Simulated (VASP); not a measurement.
# Au2S3 (P6/mmm) in VASP: relaxation of cell and atoms with PBE

Aim: the relaxation of cell and atoms of Au2S3 with PBE.

Program: VASP 6.6.1. These are calculated values, not measurements. Logs are shortened: lines on timing, memory, paths and dates and some standing lists are left out, and cuts for length are marked.

## (1) The cell of the first run

Symmetry: P6/mmm, No. 191, hexagonal system. The conventional cell has a = 4.167 Å, b = 4.167 Å, c = 8.709 Å, α = 90.00°, β = 90.00°, γ = 120.00°. Within 3.2 Å of S (site symmetry -6m2) lie 6 S at 2.41 Å. S (site symmetry 6/mmm) has 6 S at 2.41 Å within 3.2 Å. Au (site symmetry -6m2) has 3 Au at 2.41 Å within 3.2 Å.

The cell was generated, and may not be a known phase.

## (2) Relaxation of cell and atoms, PBE

INCAR reads:

```
PREC     = Accurate       # precision mode
ENCUT    = 500            # plane-wave cutoff, eV
EDIFF    = 1E-7           # SCF threshold, eV
ISMEAR   = 0              # smearing method
SIGMA    = 0.15           # smearing width, eV
LREAL    = F              # projectors in reciprocal space
LASPH    = T              # aspherical terms in the spheres
NELM     = 120            # most SCF steps
ALGO     = Normal         # electronic algorithm
ISIF     = 3              # what is computed and relaxed
LWAVE    = F              # write WAVECAR
LCHARG   = F              # write CHGCAR
GGA      = PE             # functional
IBRION   = 2              # ionic algorithm
NSW      = 36             # ionic steps
EDIFFG   = -0.08          # ionic threshold
GGA_COMPAT= F            
NELMIN   = 4
```

KPOINTS reads:

```
regular mesh
0
Gamma
  3 3 2
```

POSCAR reads:

```
Au2S3
1.0
    4.1665541900      0.0000000000      0.0000000000
   -2.0832771000      3.6083417800      0.0000000000
    0.0000000000      0.0000000000      8.7092560900
S Au
3 2
Direct
    0.3333333300      0.6666666700      0.5000000000
    0.6666666700      0.3333333300      0.5000000000
    0.0000000000      0.0000000000      0.5000000000
    0.3333333300      0.6666666700      0.0000000000
    0.6666666700      0.3333333300      0.0000000000
```

Potentials or basis: VASP PAW PBE potentials, release 64 (S, Au).

Command:

```sh
> cat potpaw_PBE.64/S/POTCAR potpaw_PBE.64/Au/POTCAR > POTCAR
> mpirun -np 1 vasp_std > vasp.out
```

OUTCAR:

```text
PREC = Accurate
   ENCUT = 500
   EDIFF = 1E-7
   ISMEAR = 0
   LREAL = F
   LASPH = T
   NELM = 120
   ISIF = 3
   GGA = PE
   IBRION = 2
   NSW = 36
   EDIFFG = -0.08
   NELMIN = 4

 ion  position               nearest neighbor table
   1  0.333  0.667  0.500-   2 2.41   3 2.41   2 2.41   3 2.41   3 2.41   2 2.41
   2  0.667  0.333  0.500-   1 2.41   3 2.41   1 2.41   3 2.41   3 2.41   1 2.41
   3  0.000  0.000  0.500-   1 2.41   2 2.41   2 2.41   1 2.41   2 2.41   1 2.41
   4  0.333  0.667  0.000-   5 2.41   5 2.41   5 2.41
   5  0.667  0.333  0.000-   4 2.41   4 2.41   4 2.41

  LATTYP: Found a hexagonal cell.
 ALAT       =     4.1665541900
 C/A-ratio  =     2.0902778874

  Lattice vectors:

 A1 = (   4.1665541900,   0.0000000000,   0.0000000000)
 A2 = (  -2.0832771000,   3.6083417800,   0.0000000000)
 A3 = (   0.0000000000,   0.0000000000,   8.7092560900)

Analysis of symmetry for initial positions (statically):
=====================================================================
 Subroutine PRICEL returns:
 Original cell was already a primitive cell.

 Routine SETGRP: Setting up the symmetry group for a
 hexagonal supercell.

 Subroutine GETGRP returns: Found 24 space group operations
 (whereof 24 operations were pure point group operations)
 out of a pool of 24 trial point group operations.

The static configuration has the point symmetry D_6h.

Analysis of symmetry for dynamics (positions and initial velocities):
=====================================================================
 Subroutine PRICEL returns:
 Original cell was already a primitive cell.

 Routine SETGRP: Setting up the symmetry group for a
 hexagonal supercell.

 Subroutine GETGRP returns: Found 24 space group operations
 (whereof 24 operations were pure point group operations)
 out of a pool of 24 trial point group operations.

The dynamic configuration has the point symmetry D_6h.

 Subroutine INISYM returns: Found 24 space group operations
 (whereof 24 operations are pure point group operations),
 and found     1 'primitive' translations

----------------------------------------------------------------------------------------

                                     Primitive cell

  volume of cell :     130.9380

  direct lattice vectors                    reciprocal lattice vectors
     4.166554190  0.000000000  0.000000000     0.240006479  0.138567805  0.000000000
    -2.083277100  3.608341780  0.000000000     0.000000000  0.277135610  0.000000000
     0.000000000  0.000000000  8.709256090     0.000000000  0.000000000  0.114820369

  length of vectors
     4.166554190  4.166554197  8.709256090     0.277135610  0.277135610  0.114820369

  position of ions in fractional coordinates (direct lattice)
     0.333333330  0.666666670  0.500000000
     0.666666670  0.333333330  0.500000000
     0.000000000  0.000000000  0.500000000
     0.333333330  0.666666670  0.000000000
     0.666666670  0.333333330  0.000000000

  ion indices of the primitive-cell ions
   primitive index   ion index
                 1           1
                 2           2
                 3           3
                 4           4
                 5           5

----------------------------------------------------------------------------------------

 KPOINTS: regular mesh

Automatic generation of k-mesh.
 Grid dimensions read from file:
 generate k-points for:    3    3    2

 Generating k-lattice:

  Cartesian coordinates                     Fractional coordinates (reciprocal lattice)
     0.080002160  0.046189268  0.000000000     0.333333333  0.000000000  0.000000000
     0.000000000  0.092378537  0.000000000     0.000000000  0.333333333  0.000000000
     0.000000000  0.000000000  0.057410185     0.000000000  0.000000000  0.500000000

  Length of vectors
     0.092378537  0.092378537  0.057410185

  Shift w.r.t. Gamma in fractional coordinates (k-lattice)
     0.000000000  0.000000000  0.000000000

 Subroutine IBZKPT returns following result:
 ===========================================

 Found      6 irreducible k-points:

 Following reciprocal coordinates:
            Coordinates               Weight
  0.000000  0.000000  0.000000      1.000000
  0.333333  0.000000  0.000000      6.000000
  0.333333  0.333333  0.000000      2.000000
  0.000000  0.000000  0.500000      1.000000
  0.333333  0.000000  0.500000      6.000000
  0.333333  0.333333  0.500000      2.000000
   k-points           NKPTS =      6   k-points in BZ     NKDIM =      6   number of bands    NBANDS=     24
   number of dos      NEDOS =    301   number of ions     NIONS =      5
   total plane-waves  NPLWV =  57600
   dimension x,y,z NGX =    30 NGY =   30 NGZ =   64
   dimension x,y,z NGXF=    60 NGYF=   60 NGZF=  128
   ions per type =               3   2
   NGX,Y,Z   is equivalent  to a cutoff of  11.97, 11.97, 12.22 a.u.
   NGXF,Y,Z  is equivalent  to a cutoff of  23.94, 23.94, 24.43 a.u.
 SYSTEM =  unknown system
   PREC   = accura    normal or accurate (medium, high low for compatibility)
   ISTART =      0    job   : 0-new  1-cont  2-samecut
   ICHARG =      2    charge: 1-file 2-atom 10-const
   ISPIN  =      1    spin polarized calculation?
   LNONCOLLINEAR =      F non collinear calculations
   LSORBIT =      F    spin-orbit coupling
   LASPH  =      T    aspherical Exc in radial PAW
   ENCUT  =  500.0 eV  36.75 Ry    6.06 a.u.   7.60  7.60 15.88*2*pi/ulx,y,z
   NELM   =    120;   NELMIN=  4; NELMDL= -5     # of ELM steps
   EDIFF  = 0.1E-06   stopping-criterion for ELM
   LREAL  =      F    real-space projection
   EDIFFG = -.8E-01   stopping-criterion for IOM
   NSW    =     36    number of steps for IOM
   IBRION =      2    ionic relax: 0-MD 1-quasi-New 2-CG
   NFREE  =      1    steps in history (QN), initial steepest desc. (CG)
   ISIF   =      3    stress and relaxation
   ISYM   =      2    0-nonsym 1-usesym 2-fastsym
   POTIM  = 0.5000    time-step for ionic-motion
   TEBEG  =    0.0;   TEEND  =   0.0 temperature during run
   PSTRESS=    0.0 pullay stress
   NELECT =      40.0000    total number of electrons
   NUPDOWN=      -1.0000    fix difference up-down
   EMIN   =  10.00;   EMAX   =-10.00  energy-range for DOS
   EFERMI =   0.00;   METHOD = LEGACY
   ISMEAR =     0;   SIGMA  =   0.15  broadening in eV -4-tet -1-fermi 0-gaus
   EFERMI_NEDOS =   21; number of points for ismear=-14 and -15
   IALGO  =     38    algorithm
   IMIX   =      4    mixing-type and parameters
     AMIX     =   0.40;   BMIX     =  1.00
     AMIX_MAG =   1.60;   BMIX_MAG =  1.00
  volume/ion in A,a.u.               =      26.19       176.72
  Fermi-wavevector in a.u.,A,eV,Ry     =   1.102570  2.083556 16.540072  1.215661
  Thomas-Fermi vector in A             =   2.239015
   LORBIT       =      0    0 simple, 1 ext, 2 COOP (PROOUT), +10 PAW based schemes
   GGA     = PE    functional components
   LHFCALC =     F    Hartree Fock is set to
   AEXX    =    0.0000 exact exchange contribution
   IVDW    =     0    specifies the selected vdW correction
   LEPSILON=     F    determine dielectric tensor
   LRPA    =     F    only Hartree local field effects (RPA)
 conjugate gradient relaxation of ions
 non-spin polarized calculation
 Gauss-broadening in eV      SIGMA  =   0.15
  energy-cutoff  :      500.00
  volume of cell :      130.94
 maximum number of plane-waves:      3349
 NGX is ok and might be reduce to    30

--------------------------------------- Ionic step        1  -------------------------------------------

 number of electron      39.9999990 magnetization

 Free energy of the ion-electron system (eV)
  ---------------------------------------------------
  ext. energy  EPLUGINS =         0.00000000
  ---------------------------------------------------
  free energy    TOTEN  =       -13.36796558 eV

  energy without entropy =      -13.30704261  energy(sigma->0) =      -13.33750410

------------------------ aborting loop because EDIFF is reached ----------------------------------------

  FORCE on cell =-STRESS in cart. coord.  units (eV):
  Direction    XX          YY          ZZ          XY          YZ          ZX
  --------------------------------------------------------------------------------------
  -------------------------------------------------------------------------------------
  Total       12.0535929     12.0535930     -0.1155357     -0.0000000      0.0000000     -0.0000000
  in kB      147.4895805    147.4895809     -1.4137128     -0.0000002      0.0000000     -0.0000000
  external PRESSURE =      97.8551495 kB  Pullay stress =       0.0000000 kB

 VOLUME and BASIS-vectors are now :
 -----------------------------------------------------------------------------
  energy-cutoff  :      500.00
  volume of cell :      130.94
      direct lattice vectors                 reciprocal lattice vectors
     4.166554190  0.000000000  0.000000000     0.240006479  0.138567805  0.000000000
    -2.083277100  3.608341780  0.000000000     0.000000000  0.277135610  0.000000000
     0.000000000  0.000000000  8.709256090     0.000000000  0.000000000  0.114820369
[... 40 lines left out ...]
 POSITION                                       TOTAL-FORCE (eV/Angst)
 -----------------------------------------------------------------------------------
     -0.00000      2.68533      4.34977        -0.000000      0.000000      0.000000
      2.32556      1.34266      4.34977         0.000000      0.000000      0.000000
      0.00000     -0.00000      4.34977        -0.000000     -0.000000      0.000000
     -0.00000      2.68533      0.00000         0.000000      0.000000     -0.000000
      2.32556      1.34266     -0.00000        -0.000000     -0.000000      0.000000
 -----------------------------------------------------------------------------------
    total drift:                               -0.000000      0.000000     -0.000000

  FREE ENERGIE OF THE ION-ELECTRON SYSTEM (eV)
  ---------------------------------------------------
  free  energy   TOTEN  =       -13.4920533605 eV

  energy  without entropy=      -13.3997963725  energy(sigma->0) =      -13.44592487

--------------------------------------- Ionic step        3  -------------------------------------------

 number of electron      39.9999991 magnetization

 Free energy of the ion-electron system (eV)
  ---------------------------------------------------
  ext. energy  EPLUGINS =         0.00000000
  ---------------------------------------------------
  free energy    TOTEN  =       -13.97348788 eV

  energy without entropy =      -13.88241895  energy(sigma->0) =      -13.92795342

 E-fermi :   1.7207     XC(G=0):  -8.2122

 val. band max:        1.6758024030   @ k =   0.3333   0.3333   0.0000
 cond. band min:       1.7335842022   @ k =   0.3333   0.3333   0.5000
 fundamental gap:      0.0577817992
 Fermi energy:         1.7207029804

 k-point     1 :       0.0000    0.0000    0.0000
  band No.  band energies     occupation
      1     -14.6275      2.00000
      2      -8.2219      2.00000
      3      -8.2159      2.00000
      4      -3.8927      2.00000
      5      -3.4720      2.00000
      6      -3.4720      2.00000
[... 16 lines left out ...]
     23       7.0359      0.00000
     24       7.0359      0.00000
[... 155 lines left out ...]
 POSITION                                       TOTAL-FORCE (eV/Angst)
 -----------------------------------------------------------------------------------
     -0.00000      2.54264      4.35225        -0.000000      0.000000      0.000000
      2.20199      1.27132      4.35225        -0.000000      0.000000     -0.000000
     -2.20199      3.81396      4.35225         0.000000     -0.000000     -0.000000
     -0.00000      2.54264      0.00000         0.000000     -0.000000      0.000000
      2.20199      1.27132     -0.00000        -0.000000      0.000000     -0.000000
 -----------------------------------------------------------------------------------
    total drift:                               -0.000000      0.000000     -0.000000

  FREE ENERGIE OF THE ION-ELECTRON SYSTEM (eV)
  ---------------------------------------------------
  free  energy   TOTEN  =       -13.9734878785 eV

  energy  without entropy=      -13.8824189539  energy(sigma->0) =      -13.92795342

 reached required accuracy - stopping structural energy minimisation
```

Wall time 1.8 min (1 thread of Intel Xeon 8481C, shared host); peak memory 0.24 GiB.

Results:

```
Free energy                           : -13.9735 eV
Relaxed volume                        : 29.24 Å³/atom
Relaxed cell                          : a = 4.404 Å, b = 4.404 Å, c = 8.704 Å, α = 90.00°, β = 90.00°, γ = 120.00°
Space group after relaxing (to 0.1 Å) : P6/mmm (No. 191)
Energy gained by relaxing             : 121.1 meV/atom
Ionic steps                           : 3
Pressure after relaxing               : -0.2 GPa
Band gap on the k mesh                : zero (bands 20 and 21 overlap by 0.36 eV)
```

The path:
| step | energy change (eV) | largest force (eV/Å) | pressure (GPa) | volume (Å³) |
| --- | --- | --- | --- | --- |
| 1 | 0.0000 | 0.0000 | 9.79 | 130.94 |
| 2 | -0.1241 | 0.0000 | -5.41 | 162.98 |
| 3 | -0.6055 | 0.0000 | -0.23 | 146.21 |

Final structure:
```
CELL_PARAMETERS angstrom
4.40398 0.00000 0.00000
-2.20199 3.81396 0.00000
0.00000 0.00000 8.70450
ATOMIC_POSITIONS crystal
S 0.33333 0.66667 0.50000
S 0.66667 0.33333 0.50000
S 0.00000 0.00000 0.50000
Au 0.33333 0.66667 0.00000
Au 0.66667 0.33333 0.00000
```

Levels at points of the mesh, in eV from the Fermi level:
| k point | band 15 | band 16 | band 17 | band 18 | band 19 | band 20 | band 21 | band 22 | band 23 | band 24 |
| --- | --- | --- | --- | --- | --- | --- | --- | --- | --- | --- |
| (0.00, 0.00, 0.00) | -2.94 | -2.49 | -1.44 | -1.44 | -1.34 | 0.30 | 0.31 | 2.81 | 5.32 | 5.32 |
| (0.00, 0.00, 0.50) | -2.94 | -2.36 | -1.44 | -1.44 | -1.35 | 0.31 | 0.32 | 2.15 | 5.32 | 5.32 |

Caveat: the k points lie up to 0.55 Å⁻¹ apart in the final cell; spin-orbit coupling is left out, which moves the levels of the heavy elements.

The gap in the log of VASP goes by the Fermi energy; the results here count the filled bands.